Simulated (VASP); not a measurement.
# Al (P-3m1) in VASP: further runs

Al is run at these levels: PBE+D3(BJ), PBE+D4; tasks: single point.

All numbers are computed with VASP 6.6.1; they aren't measurements. Logs are shortened: lines on timing, memory, paths and dates and some standing lists are left out, and cuts for length are marked.

## Step 1: The cell of the first run

Symmetry: P-3m1, No. 164, trigonal system. The conventional cell has a = 2.816 Å, b = 2.816 Å, c = 15.297 Å, α = 90.00°, β = 90.00°, γ = 120.00°. Within 3.7 Å of Al (site symmetry 3m) lie 9 Al at 2.82 Å. Within 3.7 Å of Al (site symmetry 3m) lie 12 Al at 2.82 Å. Al (site symmetry 3m) has 12 Al at 2.82 Å within 3.7 Å.

## Step 2: Single point, PBE+D3(BJ) (the distance across one plane changed)

INCAR

```
SYSTEM = Al
PREC = Accurate
ENCUT = 520
EDIFF = 1E-6
ISMEAR = 0
SIGMA = 0.15
LREAL = .False.
LASPH = .True.
NELM = 60
ALGO = Fast
ISIF = 2
LWAVE = .False.
LCHARG = .True.
GGA = PE
IVDW = 12
LELF = .True.
LVHAR = .True.
NBANDS = 18
```

KPOINTS

```
regular mesh
0
Gamma
  24 24 5
  0 0 0
```

POSCAR

```
Al
1.0
    1.9913628294     -1.9913628294      0.0000000000
    1.9913628294      0.0000000000     -1.9913628294
    8.8314767213      8.8314767213      8.8314767213
Al
6
Direct
    0.6666666667      0.6666666667      0.0751465325
    0.0000000000      0.0000000000      0.8267621804
    0.3333333333      0.3333333333      0.2254696621
    0.6666666667      0.6666666667      0.5261159212
    0.0000000000      0.0000000000      0.3757927916
    0.3333333333      0.3333333333      0.6764390508
```

Potentials or basis: VASP PAW PBE potentials, release 64 (Al).

Run with:

```console
cat potpaw_PBE.64/Al/POTCAR > POTCAR
mpirun -np 1 vasp_std > vasp.out
```

OUTCAR:

```text
SYSTEM = Al
   PREC = Accurate
   ENCUT = 520
   EDIFF = 1E-6
   ISMEAR = 0
   LREAL = .False.
   LASPH = .True.
   NELM = 60
   ISIF = 2
   GGA = PE
   IVDW = 12
 IVDW          = 12

 ion  position               nearest neighbor table
   1  0.667  0.667  0.075-   3 2.82   3 2.82   3 2.82
   2  0.000  0.000  0.827-   6 2.82   6 2.82   6 2.82
   3  0.333  0.333  0.225-   5 2.82   5 2.82   5 2.82   1 2.82   1 2.82   1 2.82
   4  0.667  0.667  0.526-   6 2.82   6 2.82   5 2.82   5 2.82   5 2.82   6 2.82
   5  0.000  0.000  0.376-   3 2.82   3 2.82   3 2.82   4 2.82   4 2.82   4 2.82
   6  0.333  0.333  0.676-   4 2.82   4 2.82   2 2.82   2 2.82   2 2.82   4 2.82

  LATTYP: Found a hexagonal cell.
 ALAT       =     2.8162123209
 C/A-ratio  =     5.4316097808

  Lattice vectors:

 A1 = (  -1.9913628294,   0.0000000000,   1.9913628294)
 A2 = (   1.9913628294,  -1.9913628294,  -0.0000000000)
 A3 = (   8.8314767213,   8.8314767213,   8.8314767213)

Analysis of symmetry for initial positions (statically):
=====================================================================
 Subroutine PRICEL returns:
 Original cell was already a primitive cell.

 Routine SETGRP: Setting up the symmetry group for a
 hexagonal supercell.

 Subroutine GETGRP returns: Found 12 space group operations
 (whereof  6 operations were pure point group operations)
 out of a pool of 24 trial point group operations.

The static configuration has the point symmetry C_3v.
 The point group associated with its full space group is D_3d.

Analysis of symmetry for dynamics (positions and initial velocities):
=====================================================================
 Subroutine PRICEL returns:
 Original cell was already a primitive cell.

 Routine SETGRP: Setting up the symmetry group for a
 hexagonal supercell.

 Subroutine GETGRP returns: Found 12 space group operations
 (whereof  6 operations were pure point group operations)
 out of a pool of 24 trial point group operations.

The dynamic configuration has the point symmetry C_3v.
 The point group associated with its full space group is D_3d.

 Subroutine INISYM returns: Found 12 space group operations
 (whereof  6 operations are pure point group operations),
 and found     1 'primitive' translations

----------------------------------------------------------------------------------------

                                     Primitive cell

  volume of cell :     105.0643

  direct lattice vectors                    reciprocal lattice vectors
     1.991362829 -1.991362829  0.000000000     0.167389553 -0.334779105  0.167389553
     1.991362829  0.000000000 -1.991362829     0.167389553  0.167389553 -0.334779105
     8.831476721  8.831476721  8.831476721     0.037743782  0.037743782  0.037743782

  length of vectors
     2.816212321  2.816212321 15.296566387     0.410018992  0.410018992  0.065374148

  position of ions in fractional coordinates (direct lattice)
     0.666666667  0.666666667  0.075146532
     0.000000000  0.000000000  0.826762180
     0.333333333  0.333333333  0.225469662
     0.666666667  0.666666667  0.526115921
     0.000000000  0.000000000  0.375792792
     0.333333333  0.333333333  0.676439051

  ion indices of the primitive-cell ions
   primitive index   ion index
                 1           1
                 2           2
                 3           3
                 4           4
                 5           5
                 6           6

----------------------------------------------------------------------------------------

 KPOINTS: regular mesh

Automatic generation of k-mesh.
 Grid dimensions read from file:
 generate k-points for:   24   24    5

 Generating k-lattice:

  Cartesian coordinates                     Fractional coordinates (reciprocal lattice)
     0.006974565 -0.013949129  0.006974565     0.041666667  0.000000000  0.000000000
     0.006974565  0.006974565 -0.013949129     0.000000000  0.041666667  0.000000000
     0.007548756  0.007548756  0.007548756     0.000000000  0.000000000  0.200000000

  Length of vectors
     0.017084125  0.017084125  0.013074830

  Shift w.r.t. Gamma in fractional coordinates (k-lattice)
     0.000000000  0.000000000  0.000000000

 Subroutine IBZKPT returns following result:
 ===========================================

 Found    279 irreducible k-points:

 Following reciprocal coordinates:
            Coordinates               Weight
  0.000000  0.000000  0.000000      1.000000
  0.041667  0.000000  0.000000      6.000000
  0.083333  0.000000  0.000000      6.000000
  0.125000  0.000000  0.000000      6.000000
  0.166667  0.000000  0.000000      6.000000
  0.208333  0.000000  0.000000      6.000000
[... 16 lines left out ...]
  0.458333  0.041667 -0.000000     12.000000
  0.500000  0.041667 -0.000000     12.000000
 [... further k-points ...]
   k-points           NKPTS =    279   k-points in BZ     NKDIM =    279   number of bands    NBANDS=     18
   number of dos      NEDOS =    301   number of ions     NIONS =      6
   total plane-waves  NPLWV =  69120
   dimension x,y,z NGX =    24 NGY =   24 NGZ =  120
   dimension x,y,z NGXF=    48 NGYF=   48 NGZF=  240
   ions per type =               6
   NGX,Y,Z   is equivalent  to a cutoff of  14.17, 14.17, 13.04 a.u.
   NGXF,Y,Z  is equivalent  to a cutoff of  28.34, 28.34, 26.08 a.u.
 SYSTEM =  Al
   PREC   = accura    normal or accurate (medium, high low for compatibility)
   ISTART =      0    job   : 0-new  1-cont  2-samecut
   ICHARG =      2    charge: 1-file 2-atom 10-const
   ISPIN  =      1    spin polarized calculation?
   LNONCOLLINEAR =      F non collinear calculations
   LSORBIT =      F    spin-orbit coupling
   LASPH  =      T    aspherical Exc in radial PAW
   ENCUT  =  520.0 eV  38.22 Ry    6.18 a.u.   5.24  5.24 28.44*2*pi/ulx,y,z
   NELM   =     60;   NELMIN=  2; NELMDL= -5     # of ELM steps
   EDIFF  = 0.1E-05   stopping-criterion for ELM
   LREAL  =      F    real-space projection
   EDIFFG = 0.1E-04   stopping-criterion for IOM
   NSW    =      0    number of steps for IOM
   IBRION =     -1    ionic relax: 0-MD 1-quasi-New 2-CG
   NFREE  =      0    steps in history (QN), initial steepest desc. (CG)
   ISIF   =      2    stress and relaxation
   ISYM   =      2    0-nonsym 1-usesym 2-fastsym
   POTIM  = 0.5000    time-step for ionic-motion
   TEBEG  =    0.0;   TEEND  =   0.0 temperature during run
   PSTRESS=    0.0 pullay stress
   NELECT =      18.0000    total number of electrons
   NUPDOWN=      -1.0000    fix difference up-down
   EMIN   =  10.00;   EMAX   =-10.00  energy-range for DOS
   EFERMI =   0.00;   METHOD = LEGACY
   ISMEAR =     0;   SIGMA  =   0.15  broadening in eV -4-tet -1-fermi 0-gaus
   EFERMI_NEDOS =   21; number of points for ismear=-14 and -15
   IALGO  =     68    algorithm
   IMIX   =      4    mixing-type and parameters
     AMIX     =   0.40;   BMIX     =  1.00
     AMIX_MAG =   1.60;   BMIX_MAG =  1.00
  volume/ion in A,a.u.               =      17.51       118.17
  Fermi-wavevector in a.u.,A,eV,Ry     =   0.909244  1.718222 11.248277  0.826725
  Thomas-Fermi vector in A             =   2.033266
   LORBIT       =      0    0 simple, 1 ext, 2 COOP (PROOUT), +10 PAW based schemes
   GGA     = PE    functional components
   LHFCALC =     F    Hartree Fock is set to
   AEXX    =    0.0000 exact exchange contribution
   IVDW    =    12    specifies the selected vdW correction
   LEPSILON=     F    determine dielectric tensor
   LRPA    =     F    only Hartree local field effects (RPA)
 non-spin polarized calculation
 RMM-DIIS sequential band-by-band and
 Gauss-broadening in eV      SIGMA  =   0.15
  energy-cutoff  :      520.00
  volume of cell :      105.06
 maximum number of plane-waves:      2865
 NGX is ok and might be reduce to    24

 number of electron      18.0000000 magnetization

 Free energy of the ion-electron system (eV)
  ---------------------------------------------------
  ext. energy  EPLUGINS =         0.00000000
  ---------------------------------------------------
  free energy    TOTEN  =       -21.91868164 eV

  energy without entropy =      -21.88878758  energy(sigma->0) =      -21.90373461

 E-fermi :   7.2799     XC(G=0):  -9.8706

 val. band max:        7.2792447532   @ k =  -0.4167   0.2917  -0.0000
 cond. band min:       7.2803799387   @ k =   0.3750   0.0833   0.2000
 fundamental gap:      0.0011351855
 Fermi energy:         7.2799453439

 k-point     1 :       0.0000    0.0000    0.0000
  band No.  band energies     occupation
      1      -3.9849      2.00000
      2      -3.4518      2.00000
      3      -2.6831      2.00000
      4      -1.3975      2.00000
      5      -0.2288      2.00000
      6       1.9965      2.00000
[... 10 lines left out ...]
     17      18.5151      0.00000
     18      18.9325      0.00000

 k-point     2 :       0.0417    0.0000    0.0000
  band No.  band energies     occupation
      1      -3.9418      2.00000
      2      -3.4088      2.00000
      3      -2.6403      2.00000
      4      -1.3551      2.00000
      5      -0.1865      2.00000
      6       2.0387      2.00000
[... 10 lines left out ...]
     17      18.1104      0.00000
     18      18.7314      0.00000

 k-point     3 :       0.0833    0.0000    0.0000
  band No.  band energies     occupation
      1      -3.8124      2.00000
      2      -3.2799      2.00000
      3      -2.5119      2.00000
      4      -1.2278      2.00000
      5      -0.0596      2.00000
      6       2.1652      2.00000
[... 412 lines left out ...]
 k-point    23 :       0.4583    0.0417   -0.0000
  band No.  band energies     occupation
      1       0.7215      2.00000
      2       1.2356      2.00000
      3       1.9799      2.00000
      4       3.1863      2.00000
      5       3.6746      2.00000
      6       4.1451      2.00000
[... 10 lines left out ...]
     17      12.3635      0.00000
     18      12.9714      0.00000

 k-point    24 :       0.5000    0.0417   -0.0000
  band No.  band energies     occupation
      1       1.6324      2.00000
      2       2.1378      2.00000
      3       2.6083      2.00000
      4       2.8761      2.00000
      5       3.1339      2.00000
      6       3.8148      2.00000
[... 10 lines left out ...]
     17      12.3178      0.00000
     18      12.9599      0.00000

 [... further k-points ...]

------------------------ aborting loop because EDIFF is reached ----------------------------------------

 Edisp (eV)   -1.92508

 E8    (eV) :    -0.8628

  FORCE on cell =-STRESS in cart. coord.  units (eV):
  Direction    XX          YY          ZZ          XY          YZ          ZX
  --------------------------------------------------------------------------------------
  -------------------------------------------------------------------------------------
  Total      -0.95053    -0.95053    -0.95053     0.20583     0.20583     0.20583
  in kB     -14.49514   -14.49514   -14.49514     3.13885     3.13885     3.13885
  external pressure =      -14.50 kB  Pullay stress =        0.00 kB

 VOLUME and BASIS-vectors are now :
 -----------------------------------------------------------------------------
  energy-cutoff  :      520.00
  volume of cell :      105.06
      direct lattice vectors                 reciprocal lattice vectors
     1.991362829 -1.991362829  0.000000000     0.167389553 -0.334779105  0.167389553
     1.991362829  0.000000000 -1.991362829     0.167389553  0.167389553 -0.334779105
     8.831476721  8.831476721  8.831476721     0.037743782  0.037743782  0.037743782

 POSITION                                       TOTAL-FORCE (eV/Angst)
 -----------------------------------------------------------------------------------
      3.31881     -0.66392     -0.66392        -0.267192     -0.267192     -0.267192
      7.30153      7.30153      7.30153         0.267192      0.267192      0.267192
      3.31881      1.32744      1.32744         0.057520      0.057520      0.057520
      7.30153      3.31881      3.31881         0.015537      0.015537      0.015537
      3.31881      3.31881      3.31881        -0.015537     -0.015537     -0.015537
      7.30153      5.31017      5.31017        -0.057520     -0.057520     -0.057520
 -----------------------------------------------------------------------------------
    total drift:                                0.000010      0.000010      0.000010

  FREE ENERGIE OF THE ION-ELECTRON SYSTEM (eV)
  ---------------------------------------------------
  free  energy   TOTEN  =       -23.8437633316 eV

  energy  without entropy=      -23.8138692653  energy(sigma->0) =      -23.82881630
```

It took 3.6 min on 1 thread of Intel Xeon 6975P-C (Granite Rapids), shared host; peak memory 0.51 GiB.

Results:

```
Free energy                : -23.8438 eV
Pressure                   : -1.4 GPa
Largest force              : 0.463 eV/Å
Band gap on the k mesh     : zero (bands 9 and 10 overlap by 3.97 eV)
Dispersion energy per atom : -0.321 eV
```

Forces on the atoms (eV/Å):
```
Al  -0.267 -0.267 -0.267
Al   0.267  0.267  0.267
Al   0.058  0.058  0.058
Al   0.016  0.016  0.016
Al  -0.016 -0.016 -0.016
Al  -0.058 -0.058 -0.058
```

Caveat: the cell differs from its parent crystal (the distance across one plane changed).

## Step 3: Single point, PBE+D3(BJ)

This run uses another cell than the first one, of 16.37 Å³/atom.

INCAR

```
SYSTEM = Al
ALGO = Normal
EDIFF = 1E-6
ENCUT = 500
GGA = PE
GGA_COMPAT = .False.
ISIF = 2
ISMEAR = -1
IVDW = 12
LASPH = .True.
LCHARG = .False.
LREAL = .False.
LWAVE = .False.
NBANDS = 18
NELM = 120
PREC = Accurate
SIGMA = 0.15
```

KPOINTS

```
k-points
0
Gamma
  24 24 5
  0 0 0
```

POSCAR

```
Al
1.0
    1.9913628294     -1.9913628294      0.0000000000
    1.9913628294      0.0000000000     -1.9913628294
    8.2541264521      8.2541264521      8.2541264521
Al
6
Direct
    0.6666666667      0.6666666667      0.0804027968
    0.0000000000      0.0000000000      0.8845916031
    0.3333333333      0.3333333333      0.2412405581
    0.6666666667      0.6666666667      0.5629160806
    0.0000000000      0.0000000000      0.4020783193
    0.3333333333      0.3333333333      0.7237538418
```

Potentials or basis: VASP PAW PBE potentials, release 64 (Al).

Run with:

```console
cat potpaw_PBE.64/Al/POTCAR > POTCAR
mpirun -np 1 vasp_std > vasp.out
```

It took 6.4 min on 1 thread of Oxide Virtual Turin-like, shared host; peak memory 0.43 GiB.

The run converged. Its results:

* Free energy: -24.4238 eV
* Pressure: -1.5 GPa
* Largest force: 0.655 eV/Å
* Band gap on the k mesh: zero (bands 9 and 10 overlap by 4.79 eV)
* Dispersion energy per atom: -0.340 eV

Forces in eV/Å, atoms in the order of the input:
```
Al  -0.378 -0.378 -0.378
Al   0.378  0.378  0.378
Al   0.022  0.022  0.022
Al  -0.001 -0.001 -0.001
Al   0.001  0.001  0.001
Al  -0.022 -0.022 -0.022
```

Stress tensor (GPa, compression positive):
```
-1.54 -0.34 -0.34
-0.34 -1.54 -0.34
-0.34 -0.34 -1.54
```

Levels at points of the mesh, in eV from the Fermi level:
| k point | band 6 | band 7 | band 8 | band 9 | band 10 | band 11 |
| --- | --- | --- | --- | --- | --- | --- |
| (0.00, 0.00, 0.00) | -4.82 | -4.73 | -0.15 | 0.16 | 5.83 | 6.02 |
| (0.50, 0.00, 0.00) | -4.12 | -2.98 | -2.36 | -2.18 | -1.51 | 0.97 |

## Step 4: Single point, PBE+D4

This run uses another cell than the first one, of 16.65 Å³/atom.

INCAR

```
PREC = Accurate ; ENCUT = 500
EDIFF = 1E-6 ; ISMEAR = -4
SIGMA = 0.15 ; LREAL = F
LASPH = T ; NELM = 120
ALGO = Normal ; ISIF = 2
LWAVE = F ; LCHARG = T
GGA = PE ; IVDW = 13
LELF = T ; LVHAR = T
NBANDS = 18 ; GGA_COMPAT = F
```

KPOINTS

```
regular mesh
0
Gamma
  24 24 5
```

POSCAR

```
Al
1.0
    1.9913628294     -1.9913628294      0.0000000000
    1.9913628294      0.0000000000     -1.9913628294
    8.3984640194      8.3984640194      8.3984640194
Al
6
Direct
    0.6666666667      0.6666666667      0.0790209794
    0.0000000000      0.0000000000      0.8693888470
    0.3333333333      0.3333333333      0.2370945529
    0.6666666667      0.6666666667      0.5532416999
    0.0000000000      0.0000000000      0.3951681264
    0.3333333333      0.3333333333      0.7113152735
```

Run with:

```console
cat potpaw_PBE.64/Al/POTCAR > POTCAR
mpirun -np 1 vasp_std > vasp.out
```

Run time: 7.3 min. Hardware: 1 thread of Oxide Virtual Turin-like, shared host; peak memory 0.43 GiB.

Results (log left out):

- Free energy: -24.1467 eV
- Pressure: -1.6 GPa
- Largest force: 0.631 eV/Å
- Band gap on the k mesh: zero (bands 9 and 10 overlap by 4.51 eV)
- Dispersion energy per atom: -0.342 eV

Forces in eV/Å, atoms in the order of the input:
```
Al  -0.364 -0.364 -0.364
Al   0.364  0.364  0.364
Al   0.035  0.035  0.035
Al   0.003  0.003  0.003
Al  -0.003 -0.003 -0.003
Al  -0.035 -0.035 -0.035
```

Stress tensor (GPa, compression positive):
```
-1.57 -0.07 -0.07
-0.07 -1.57 -0.07
-0.07 -0.07 -1.57
```

Levels at points of the mesh, in eV from the Fermi level:
```tsv
k point	band 5	band 6	band 7	band 8	band 9	band 10	band 11	band 12
(0.00, 0.00, 0.00)	-7.88	-4.98	-4.66	-0.43	0.05	5.39	5.68	11.20
(0.50, 0.00, 0.00)	-4.21	-4.02	-3.00	-2.38	-2.00	-1.43	0.93	1.04
```

Caveat: tetrahedron occupations give inexact forces and stress in metals.

## Step 5: Single point, PBE+D3(BJ)

This run uses another cell than the first one.

INCAR

```
SYSTEM = Al
PREC = Accurate ; ENCUT = 500
EDIFF = 1E-6 ; ISMEAR = 0
SIGMA = 0.15 ; LREAL = .FALSE.
LASPH = .TRUE. ; NELM = 120
ALGO = Normal ; ISIF = 2
LWAVE = .FALSE. ; LCHARG = .FALSE.
GGA = PE ; IVDW = 12
NBANDS = 18 ; GGA_COMPAT = .FALSE.
```

KPOINTS

```
regular mesh
0
G
  24 24 5
  0 0 0
```

POSCAR

```
Al
1.0
    1.9913628294     -1.9913628294      0.0000000000
    1.9913628294      0.0000000000     -1.9913628294
   11.4295529326     11.4295529326     11.4295529326
Al
6
Direct
    0.6666666667      0.6666666667      0.0580648129
    0.0000000000      0.0000000000      0.6388290945
    0.3333333333      0.3333333333      0.1742176692
    0.6666666667      0.6666666667      0.4065233818
    0.0000000000      0.0000000000      0.2903705255
    0.3333333333      0.3333333333      0.5226762382
```

Run with:

```console
cat potpaw_PBE.64/Al/POTCAR > POTCAR
mpirun -np 1 vasp_std > vasp.out
```

Wall time 19 min (1 thread of Oxide Virtual Turin-like, shared host); peak memory 0.56 GiB.

The run converged. Its results:

| Item | Value |
| --- | --- |
| Free energy | -23.5216 eV |
| Largest force | 0.142 eV/Å |
| Band gap on the k mesh | zero (bands 9 and 10 overlap by 3.31 eV) |
| Dispersion energy per atom | -0.295 eV |

Forces in eV/Å, atoms in the order of the input:
```
Al  -0.082 -0.082 -0.082
Al   0.082  0.082  0.082
Al   0.069  0.069  0.069
Al   0.024  0.024  0.024
Al  -0.024 -0.024 -0.024
Al  -0.069 -0.069 -0.069
```

Levels at points of the mesh, in eV from the Fermi level:
```tsv
k point	band 7	band 8	band 9	band 10	band 11	band 12
(0.00, 0.00, 0.00)	-3.87	-1.70	0.40	2.55	3.29	6.15
(0.50, 0.00, 0.00)	-3.07	-2.51	-1.36	-1.08	0.42	0.49
```

Caveat: there is no dipole correction, which matters where the two faces differ.

## Step 6: Summary

| level | cell | cutoff (eV) | smearing | gap on the mesh (eV) | pressure (GPa) | largest force (eV/Å) |
| --- | --- | --- | --- | --- | --- | --- |
| PBE+D3(BJ) | a = 2.816, b = 2.816, c = 15.297 Å, angles 90.0, 90.0, 60.0°, 6 atoms | 520 | gaussian 0.15 eV | none | -1.4 | 0.46 |
| PBE+D3(BJ) | a = 2.816, b = 2.816, c = 14.297 Å, angles 90.0, 90.0, 60.0°, 6 atoms | 500 | fermi-dirac 0.15 eV | none | -1.5 | 0.65 |
| PBE+D4 | a = 2.816, b = 2.816, c = 14.547 Å, angles 90.0, 90.0, 60.0°, 6 atoms | 500 | tetrahedron | none | -1.6 | 0.63 |
| PBE+D3(BJ) | a = 2.816, b = 2.816, c = 19.797 Å, angles 90.0, 90.0, 60.0°, 6 atoms | 500 | gaussian 0.15 eV | none | - | 0.14 |

Alike in all rows: task single point; potentials or basis VASP PAW PBE potentials, release 64 (Al); no spin polarisation; k mesh 24 × 24 × 5.

Caveats: tetrahedron occupations give inexact forces and stress in metals (at least some runs); there is no dipole correction, which matters where the two faces differ (at least some runs).

Total energies depend on the potentials used, so only differences within one code and one set of settings carry meaning.

The gap in the log of VASP goes by the Fermi energy; the results here count the filled bands.